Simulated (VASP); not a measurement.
Here is a VASP 6.6.1 calculation.

Contents of INCAR:

```
SYSTEM = DyMgF
PREC = Accurate ; ENCUT = 600
EDIFF = 1E-7 ; ISMEAR = 0
SIGMA = 0.2 ; LREAL = .False.
LASPH = .True. ; NELM = 200
ALGO = Normal ; ISIF = 3
LWAVE = .False. ; LCHARG = .False.
GGA = PE ; IBRION = 2
NSW = 36 ; EDIFFG = -0.08
GGA_COMPAT = .False. ; NELMIN = 4
LMAXMIX = 6
```

File KPOINTS:

```
regular mesh
0
Gamma
  6 6 5
  0 0 0
```

File POSCAR:

```
DyMgF
1.0
    3.0469177500     -2.4089046900      0.0000000000
    3.0469177500      2.4089046900      0.0000000000
   -2.5184078600      0.0000000000      4.0054830200
Dy Mg F
1 1 1
Direct
    0.0000000000      0.0000000000      0.0000000000
    0.5000000000      0.5000000000      0.0000000000
    0.5000000000      0.5000000000      0.5000000000
```

Potentials or basis: VASP PAW PBE potentials, release 64 (Dy_3, Mg, F), 4f in core.

Command:

```sh
$ cat potpaw_PBE.64/Dy_3/POTCAR potpaw_PBE.64/Mg/POTCAR potpaw_PBE.64/F/POTCAR > POTCAR
$ mpirun -np 1 vasp_std > vasp.out
```

(1) Predict the band gap on the k mesh.

(2) Predict the relaxed volume.

(3) What does it give for the relaxed cell?

(4) What does it give for the space group after relaxing (to 0.1 Å)?

## Answers

(1) zero (bands 9 and 10 overlap by 0.43 eV).

(2) 24.72 Å³/atom.

(3) a = 4.624 Å, b = 4.624 Å, c = 5.260 Å, α = 122.48°, β = 122.48°, γ = 88.84°.

(4) C2/m (No. 12).

Caveat: the volume moved by over 15 % at a fixed basis, so the end points are rough; spin-orbit coupling is left out, which moves the levels of the heavy elements; the 4f electrons are frozen in the core, so they carry no moment and show no levels; the run has no spin polarisation.

Cost: the PBE cell relaxation behind this (3 atoms in its input) took 7.5 min on one MPI rank of Intel Xeon 6975P-C (Granite Rapids). The host was shared with other jobs, which can slow a run.
